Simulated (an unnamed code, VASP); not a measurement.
## One calculation of Ni, two programs

File INCAR:

```
SYSTEM = Ni
PREC     = Accurate       ! precision mode
ENCUT    = 520            ! plane-wave cutoff, eV
EDIFF    = 1E-7           ! SCF threshold, eV
ISMEAR   = -1             ! smearing method
SIGMA    = 0.1            ! smearing width, eV
LREAL    = .False.        ! projectors in reciprocal space
LASPH    = .True.         ! aspherical terms in the spheres
NELM     = 150            ! most SCF steps
ALGO     = Normal         ! electronic algorithm
ISIF     = 2              ! what is computed and relaxed
LWAVE    = .False.        ! write WAVECAR
LCHARG   = .False.        ! write CHGCAR
ISPIN    = 2              ! spin polarisation
MAGMOM   = 1 1 1 1        ! initial moments
LORBIT   = 11             ! projections on sites
LMAXMIX  = 4              ! l up to which the mixer works
LDIPOL   = .True.       
IDIPOL   = 3            
DIPOL    = 0.5 0.5 0.500
GGA      = PE             ! functional
NBANDS   = 32             ! bands
```

Contents of KPOINTS:

```
Automatic mesh
0
Gamma
  16 16 1
  0 0 0
```

The input POSCAR:

```
Ni
1.0
    2.4893867674      0.0000000000      0.0000000000
    0.0000000000      2.4893867674      0.0000000000
    0.0000000000      0.0000000000     21.2808000000
Ni
4
Direct
    0.2500000000      0.2500000000      0.3759260274
    0.7500000000      0.7500000000      0.4586420088
    0.2500000000      0.2500000000      0.5413579907
    0.7500000000      0.7500000000      0.6240739726
```

Input for the unnamed code:

```yaml
crystal:
  lattice:
    - [2.4893867674, 0.0, 0.0]
    - [0.0, 2.4893867674, 0.0]
    - [0.0, 0.0, 21.2808]
  atoms:
    - { symbol: Ni, position: [0.25, 0.25, 0.3759260274], spin: 1.0 }
    - { symbol: Ni, position: [0.75, 0.75, 0.4586420088], spin: 1.0 }
    - { symbol: Ni, position: [0.25, 0.25, 0.5413579907], spin: 1.0 }
    - { symbol: Ni, position: [0.75, 0.75, 0.6240739726], spin: 1.0 }
magnetization:
  spin_polarized: true
kpoints:
  mp_grid: { grid: [16, 16, 1] }
scf:
  occupations: { method: fermi_dirac, width: 0.1 }
hamiltonian:
  xc: pbe
  pseudopotentials: { kind: all_electron, lapw: { basis_error: 0.001 } }
output:
  forces: true
  stress: true
  eigenvalues: true
  populations: true
  dos: { projected: true, de: 0.2, e_range: [-14, 8] }
efield:
  axis: 3
  amplitude: 0
  dipole_correction: true
```

Alike in both runs: task single point; functional PBE; k mesh 16 × 16 × 1; occupations fermi-dirac, width 0.1 eV; collinear spin.

|  | VASP | unnamed code |
| --- | --- | --- |
| version | VASP 6.6.1 | unnamed code |
| potentials or method | VASP PAW PBE potentials, release 64 (Ni), cutoff 520 eV | all-electron LAPW, scalar-relativistic |

The unnamed code gave:

| Quantity | Value |
| --- | --- |
| rms of the force components (eV/Å) | 0.205 |
| net moment per atom (μB) | 0.68 |
| size of the moment on the site where the two differ most (μB) | 0.75 |

Question: Estimate VASP's values.

Answer: rms of the force components (eV/Å): 0.201; net moment per atom (μB): 0.67; size of the moment on the site where the two differ most (μB): 0.72.

Site moments also hang on the region over which each program counts them. Atom by atom the forces differ by 0.005 eV/Å (rms over components). The unnamed code ran all-electron here, and VASP with PAW potentials.

Cost of the runs:

|  | unnamed code | VASP |
| --- | --- | --- |
| wall time | 294 s | not given |
| run on | 2 threads | 1 core |
| processor | Arm Neoverse V1 | Intel Xeon Platinum 8259CL (Skylake/Cascade Lake) |
| launch command | `dft run input.yaml --threads 2 --pin off --max-ram 6144MiB --backend cpu --events-out ev --progress --plain --runs-dir out` | `mpirun -np 1 vasp_std > vasp.out` |

Each time is that of a single run on a host shared with other jobs, which can slow it. A run may also have computed things that aren't shown. The unnamed code was a development build.
